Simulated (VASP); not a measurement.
# TiC32Cl4 in VASP: single point with PBE

Aim: the single point of TiC32Cl4 with PBE.

Everything below comes from runs of VASP 6.6.1. Logs are shortened: lines on timing, memory, paths and dates and some standing lists are left out, and cuts for length are marked.

**1. The cell of the first run**

The cell holds a slab with vacuum, 37 atoms: a = 9.864 Å, b = 9.864 Å, c = 13.000 Å, α = 90.00°, β = 90.00°, γ = 120.00°.

**2. Single point, PBE**

Input file INCAR:

```
ALGO     = Normal         # electronic algorithm
EDIFF    = 1E-6           # SCF threshold, eV
ENCUT    = 520            # plane-wave cutoff, eV
GGA      = PE             # functional
GGA_COMPAT= F            
ISIF     = 2              # what is computed and relaxed
ISMEAR   = 0              # smearing method
LASPH    = T              # aspherical terms in the spheres
LCHARG   = T              # write CHGCAR
LELF     = T              # ELF
LREAL    = Auto         
LVHAR    = T            
LWAVE    = F              # write WAVECAR
NBANDS   = 108            # bands
NELM     = 120            # most SCF steps
NELMDL   = -8           
PREC     = Accurate       # precision mode
SIGMA    = 0.05           # smearing width, eV
```

Input file KPOINTS:

```
k-points
0
Gamma
  2 2 1
```

Input file POSCAR:

```
TiC32Cl4
1.0
    9.8640000000      0.0000000000      0.0000000000
   -4.9320000000      8.5424750000      0.0000000000
    0.0000000000      0.0000000000     13.0000000000
C Ti Cl
32 1 4
Direct
    0.0002304017      0.0001659940      0.0611604615
    0.1668951742      0.0834989859      0.0611535385
    0.0002221274      0.2501678963      0.0611400769
    0.1669052486      0.3335091996      0.0611336154
    0.0002285415      0.5001703839      0.0611883846
    0.1668973033      0.5835046635      0.0611883077
    0.0002290317      0.7501699449      0.0612724615
    0.1668964871      0.8335036392      0.0612727692
    0.2502319863      0.0001699742      0.0612453846
    0.4168977496      0.0835041367      0.0612881538
    0.2502345916      0.2501640333      0.0611778462
    0.4169003530      0.3335034636      0.0612548462
    0.2502363939      0.5001793977      0.0611219231
    0.4168986370      0.5835048976      0.0612291538
    0.2502298626      0.7501709985      0.0612729231
    0.4168956875      0.8335030539      0.0612983846
    0.5002294946      0.0001698571      0.0613130000
    0.6668958579      0.0835023808      0.0612771538
    0.5002309557      0.2501695352      0.0612906923
    0.6668962164      0.3335045171      0.0612792308
    0.5002294612      0.5001689791      0.0612715385
    0.6668959342      0.5835031417      0.0613106923
    0.5002296170      0.7501711155      0.0612828462
    0.6668950437      0.8335017662      0.0612953077
    0.7502248687      0.0001658770      0.0612641538
    0.9168911398      0.0834917281      0.0611866923
    0.7502273333      0.2501691840      0.0612313077
    0.9168887656      0.3335060389      0.0611373077
    0.7502298009      0.5001702668      0.0612950769
    0.9168956499      0.5835041952      0.0612716154
    0.7502278851      0.7501694766      0.0612898462
    0.9168933860      0.8335004785      0.0612473846
    0.0791772000      0.2774959248      0.4326109231
    0.0891704631      0.0748210560      0.3748523077
    0.2830310515      0.4919797834      0.3780792308
   -0.1343018282      0.2684788659      0.3775196923
    0.0788190023      0.2745254742      0.6005406154
```

Potentials or basis: VASP PAW PBE potentials, release 64 (C, Ti_sv, Cl).

Command:

```bash
$ cat potpaw_PBE.64/C/POTCAR potpaw_PBE.64/Ti_sv/POTCAR potpaw_PBE.64/Cl/POTCAR > POTCAR
$ mpirun -np 1 vasp_std > vasp.out
```

OUTCAR:

```text
EDIFF = 1E-6
   ENCUT = 520
   GGA = PE
   ISIF = 2
   ISMEAR = 0
   LASPH = T
   LREAL = Auto
   NELM = 120
   NELMDL = -8
   PREC = Accurate

 ion  position               nearest neighbor table
   1  0.000  0.000  0.061-   2 1.42  26 1.42  32 1.42
   2  0.167  0.083  0.061-   1 1.42  11 1.42   9 1.42
   3  0.000  0.250  0.061-  28 1.42  26 1.42   4 1.42
   4  0.167  0.334  0.061-  13 1.42  11 1.42   3 1.42
   5  0.000  0.500  0.061-  28 1.42  30 1.42   6 1.42
   6  0.167  0.584  0.061-  13 1.42  15 1.42   5 1.42
[... 24 lines left out ...]
  31  0.750  0.750  0.061-  24 1.42  32 1.42  22 1.42
  32  0.917  0.834  0.061-  31 1.42   1 1.42   7 1.42
  33  0.079  0.277  0.433-  37 2.18  34 2.18  36 2.18  35 2.18
  34  0.089  0.075  0.375-  33 2.18
  35  0.283  0.492  0.378-  33 2.18
  36  0.866  0.268  0.378-  33 2.18
  37  0.079  0.275  0.601-  33 2.18

  LATTYP: Found a hexagonal cell.
 ALAT       =     9.8640000000
 C/A-ratio  =     1.3179237632

  Lattice vectors:

 A1 = (   9.8640000000,   0.0000000000,   0.0000000000)
 A2 = (  -4.9320000000,   8.5424750000,   0.0000000000)
 A3 = (   0.0000000000,   0.0000000000,  13.0000000000)

Analysis of symmetry for initial positions (statically):
=====================================================================
 Subroutine PRICEL returns:
 Original cell was already a primitive cell.

 Routine SETGRP: Setting up the symmetry group for a
 hexagonal supercell.

 Subroutine GETGRP returns: Found  1 space group operations
 (whereof  1 operations were pure point group operations)
 out of a pool of 24 trial point group operations.

The static configuration has the point symmetry C_1 .

Analysis of symmetry for dynamics (positions and initial velocities):
=====================================================================
 Subroutine PRICEL returns:
 Original cell was already a primitive cell.

 Routine SETGRP: Setting up the symmetry group for a
 hexagonal supercell.

 Subroutine GETGRP returns: Found  1 space group operations
 (whereof  1 operations were pure point group operations)
 out of a pool of 24 trial point group operations.

The dynamic configuration has the point symmetry C_1 .

 Subroutine INISYM returns: Found  1 space group operations
 (whereof  1 operations are pure point group operations),
 and found     1 'primitive' translations

----------------------------------------------------------------------------------------

                                     Primitive cell

  volume of cell :    1095.4187

  direct lattice vectors                    reciprocal lattice vectors
     9.864000000  0.000000000  0.000000000     0.101378751  0.058531046  0.000000000
    -4.932000000  8.542475000  0.000000000     0.000000000  0.117062093  0.000000000
     0.000000000  0.000000000 13.000000000     0.000000000  0.000000000  0.076923077

  length of vectors
     9.864000000  9.864000361 13.000000000     0.117062097  0.117062093  0.076923077

  position of ions in fractional coordinates (direct lattice)
     0.000230402  0.000165994  0.061160462
     0.166895174  0.083498986  0.061153539
     0.000222127  0.250167896  0.061140077
     0.166905249  0.333509200  0.061133615
     0.000228542  0.500170384  0.061188385
     0.166897303  0.583504664  0.061188308
[... 29 lines left out ...]
     0.865698172  0.268478866  0.377519692
     0.078819002  0.274525474  0.600540615

  ion indices of the primitive-cell ions
   primitive index   ion index
                 1           1
                 2           2
                 3           3
                 4           4
                 5           5
                 6           6
[... 29 lines left out ...]
                36          36
                37          37

----------------------------------------------------------------------------------------

 KPOINTS: k-points

Automatic generation of k-mesh.
 Grid dimensions read from file:
 generate k-points for:    2    2    1

 Generating k-lattice:

  Cartesian coordinates                     Fractional coordinates (reciprocal lattice)
     0.050689376  0.029265523  0.000000000     0.500000000 -0.000000000  0.000000000
     0.000000000  0.058531046  0.000000000     0.000000000  0.500000000  0.000000000
     0.000000000  0.000000000  0.076923077     0.000000000  0.000000000  1.000000000

  Length of vectors
     0.058531048  0.058531046  0.076923077

  Shift w.r.t. Gamma in fractional coordinates (k-lattice)
     0.000000000  0.000000000  0.000000000

 Subroutine IBZKPT returns following result:
 ===========================================

 Found      4 irreducible k-points:

 Following reciprocal coordinates:
            Coordinates               Weight
  0.000000  0.000000  0.000000      1.000000
  0.500000 -0.000000  0.000000      1.000000
  0.000000  0.500000  0.000000      1.000000
  0.500000  0.500000  0.000000      1.000000
   k-points           NKPTS =      4   k-points in BZ     NKDIM =      4   number of bands    NBANDS=    108
   number of dos      NEDOS =    301   number of ions     NIONS =     37
   total plane-waves  NPLWV = 627200
   dimension x,y,z NGX =    80 NGY =   80 NGZ =   98
   dimension x,y,z NGXF=   160 NGYF=  160 NGZF=  196
   ions per type =              32   1   4
   NGX,Y,Z   is equivalent  to a cutoff of  13.48, 13.48, 12.53 a.u.
   NGXF,Y,Z  is equivalent  to a cutoff of  26.97, 26.97, 25.06 a.u.
 SYSTEM =  unknown system
   PREC   = accura    normal or accurate (medium, high low for compatibility)
   ISTART =      0    job   : 0-new  1-cont  2-samecut
   ICHARG =      2    charge: 1-file 2-atom 10-const
   ISPIN  =      1    spin polarized calculation?
   LNONCOLLINEAR =      F non collinear calculations
   LSORBIT =      F    spin-orbit coupling
   LASPH  =      T    aspherical Exc in radial PAW
   ENCUT  =  520.0 eV  38.22 Ry    6.18 a.u.  18.34 18.34 24.17*2*pi/ulx,y,z
   NELM   =    120;   NELMIN=  2; NELMDL= -8     # of ELM steps
   EDIFF  = 0.1E-05   stopping-criterion for ELM
   LREAL  =      T    real-space projection
   EDIFFG = 0.1E-04   stopping-criterion for IOM
   NSW    =      0    number of steps for IOM
   IBRION =     -1    ionic relax: 0-MD 1-quasi-New 2-CG
   NFREE  =      0    steps in history (QN), initial steepest desc. (CG)
   ISIF   =      2    stress and relaxation
   ISYM   =      2    0-nonsym 1-usesym 2-fastsym
   POTIM  = 0.5000    time-step for ionic-motion
   TEBEG  =    0.0;   TEEND  =   0.0 temperature during run
   PSTRESS=    0.0 pullay stress
   NELECT =     168.0000    total number of electrons
   NUPDOWN=      -1.0000    fix difference up-down
   EMIN   =  10.00;   EMAX   =-10.00  energy-range for DOS
   EFERMI =   0.00;   METHOD = LEGACY
   ISMEAR =     0;   SIGMA  =   0.05  broadening in eV -4-tet -1-fermi 0-gaus
   EFERMI_NEDOS =   21; number of points for ismear=-14 and -15
   IALGO  =     38    algorithm
   IMIX   =      4    mixing-type and parameters
     AMIX     =   0.40;   BMIX     =  1.00
     AMIX_MAG =   1.60;   BMIX_MAG =  1.00
  volume/ion in A,a.u.               =      29.61       199.79
  Fermi-wavevector in a.u.,A,eV,Ry     =   0.876297  1.655961 10.447860  0.767896
  Thomas-Fermi vector in A             =   1.996087
   LORBIT       =      0    0 simple, 1 ext, 2 COOP (PROOUT), +10 PAW based schemes
   GGA     = PE    functional components
   LHFCALC =     F    Hartree Fock is set to
   AEXX    =    0.0000 exact exchange contribution
   IVDW    =     0    specifies the selected vdW correction
   LEPSILON=     F    determine dielectric tensor
   LRPA    =     F    only Hartree local field effects (RPA)
 non-spin polarized calculation
 Gauss-broadening in eV      SIGMA  =   0.05
  energy-cutoff  :      520.00
  volume of cell :     1095.42
 maximum number of plane-waves:     29533
 NGX is ok and might be reduce to    80
   NGX = 37   NGY = 37   NGZ = 49

 number of electron     167.9999995 magnetization

 Free energy of the ion-electron system (eV)
  ---------------------------------------------------
  ext. energy  EPLUGINS =         0.00000000
  ---------------------------------------------------
  free energy    TOTEN  =      -318.42965320 eV

  energy without entropy =     -318.42965320  energy(sigma->0) =     -318.42965320

 E-fermi :  -1.7335     XC(G=0):  -4.6557

 val. band max:       -2.0477784517   @ k =   0.5000   0.5000   0.0000
 cond. band min:      -1.4024389608   @ k =   0.5000  -0.0000   0.0000
 fundamental gap:      0.6453394909
 Fermi energy:        -1.7334548828

 k-point     1 :       0.0000    0.0000    0.0000
  band No.  band energies     occupation
      1     -60.7602      2.00000
      2     -37.0159      2.00000
      3     -37.0159      2.00000
      4     -37.0158      2.00000
      5     -20.5477      2.00000
      6     -19.0842      2.00000
[... 88 lines left out ...]
     95       1.7886      0.00000
     96       1.7893      0.00000

 k-point     2 :       0.5000   -0.0000    0.0000
  band No.  band energies     occupation
      1     -60.7602      2.00000
      2     -37.0159      2.00000
      3     -37.0159      2.00000
      4     -37.0158      2.00000
      5     -20.1795      2.00000
      6     -20.1785      2.00000
[... 88 lines left out ...]
     95       1.2075      0.00000
     96       2.2786      0.00000

 k-point     3 :       0.0000    0.5000    0.0000
  band No.  band energies     occupation
      1     -60.7602      2.00000
      2     -37.0159      2.00000
      3     -37.0159      2.00000
      4     -37.0158      2.00000
      5     -20.1796      2.00000
      6     -20.1785      2.00000
[... 88 lines left out ...]
     95       1.2072      0.00000
     96       2.2778      0.00000

 k-point     4 :       0.5000    0.5000    0.0000
  band No.  band energies     occupation
      1     -60.7602      2.00000
      2     -37.0159      2.00000
      3     -37.0159      2.00000
      4     -37.0158      2.00000
      5     -20.1796      2.00000
      6     -20.1785      2.00000
[... 88 lines left out ...]
     95       1.2072      0.00000
     96       2.2776      0.00000
 [bands above 96 left out]

------------------------ aborting loop because EDIFF is reached ----------------------------------------

  FORCE on cell =-STRESS in cart. coord.  units (eV):
  Direction    XX          YY          ZZ          XY          YZ          ZX
  --------------------------------------------------------------------------------------
  -------------------------------------------------------------------------------------
  Total        1.5404070      1.5780475     -0.1781708      0.0152897      0.0000075     -0.0011196
  in kB        2.2530246      2.3080782     -0.2605955      0.0223629      0.0000110     -0.0016376
  external PRESSURE =       1.4335024 kB  Pullay stress =       0.0000000 kB

 VOLUME and BASIS-vectors are now :
 -----------------------------------------------------------------------------
  energy-cutoff  :      520.00
  volume of cell :     1095.42
      direct lattice vectors                 reciprocal lattice vectors
     9.864000000  0.000000000  0.000000000     0.101378751  0.058531046  0.000000000
    -4.932000000  8.542475000  0.000000000     0.000000000  0.117062093  0.000000000
     0.000000000  0.000000000 13.000000000     0.000000000  0.000000000  0.076923077

 POSITION                                       TOTAL-FORCE (eV/Angst)
 -----------------------------------------------------------------------------------
      0.00145      0.00142      0.79509         0.000595      0.001232      0.001325
      1.23444      0.71329      0.79500         0.000332     -0.000747      0.000783
     -1.23164      2.13705      0.79482         0.001541      0.001106     -0.001511
      0.00149      2.84899      0.79474         0.000106     -0.002788     -0.003413
     -2.46459      4.27269      0.79545         0.000420      0.001362     -0.000282
     -1.23157      4.98457      0.79545        -0.000441     -0.000842     -0.002330
[... 29 lines left out ...]
      7.21511      2.29347      4.90776         0.006592      0.001248      0.000868
     -0.57649      2.34513      7.80703        -0.000419      0.000414     -0.003782
 -----------------------------------------------------------------------------------
    total drift:                                0.009787     -0.006041     -0.001140

  FREE ENERGIE OF THE ION-ELECTRON SYSTEM (eV)
  ---------------------------------------------------
  free  energy   TOTEN  =      -318.4296532033 eV

  energy  without entropy=     -318.4296532033  energy(sigma->0) =     -318.42965320
```

Wall time 43 min (1 thread of Intel Xeon 8259CL, shared host); peak memory 1.3 GiB.

What came out:

- Free energy: -318.4297 eV
- Largest force: 0.008 eV/Å
- Band gap on the k mesh: 0.65 eV

Forces on the atoms (eV/Å):
```
C    0.001  0.001  0.001
C    0.000 -0.001  0.001
C    0.002  0.001 -0.002
C    0.000 -0.003 -0.003
C    0.000  0.001  0.000
C    0.000 -0.001 -0.002
C    0.001  0.001  0.000
C   -0.001 -0.001  0.001
C    0.000  0.002 -0.001
C   -0.001 -0.001  0.002
C    0.001  0.001 -0.002
C   -0.001 -0.001  0.001
C    0.001  0.002  0.005
C   -0.002 -0.001 -0.002
C    0.001  0.001 -0.001
C    0.000 -0.001  0.001
C    0.001  0.002 -0.001
C   -0.001 -0.001  0.002
C    0.001  0.002 -0.001
C    0.000 -0.001  0.002
C    0.001  0.002  0.001
C   -0.001 -0.002  0.001
C    0.002  0.001  0.001
C   -0.001 -0.001  0.000
C    0.001  0.001  0.000
C   -0.001 -0.001 -0.002
C    0.000  0.001 -0.001
C   -0.001 -0.002  0.002
C    0.001  0.002  0.000
C    0.000 -0.001  0.000
C    0.002  0.002  0.000
C   -0.001  0.000  0.000
Ti  -0.004 -0.006 -0.003
Cl  -0.003  0.005  0.001
Cl  -0.004 -0.005  0.001
Cl   0.007  0.001  0.001
Cl   0.000  0.000 -0.004
```

Caveat: there is no dipole correction, which matters where the two faces differ.
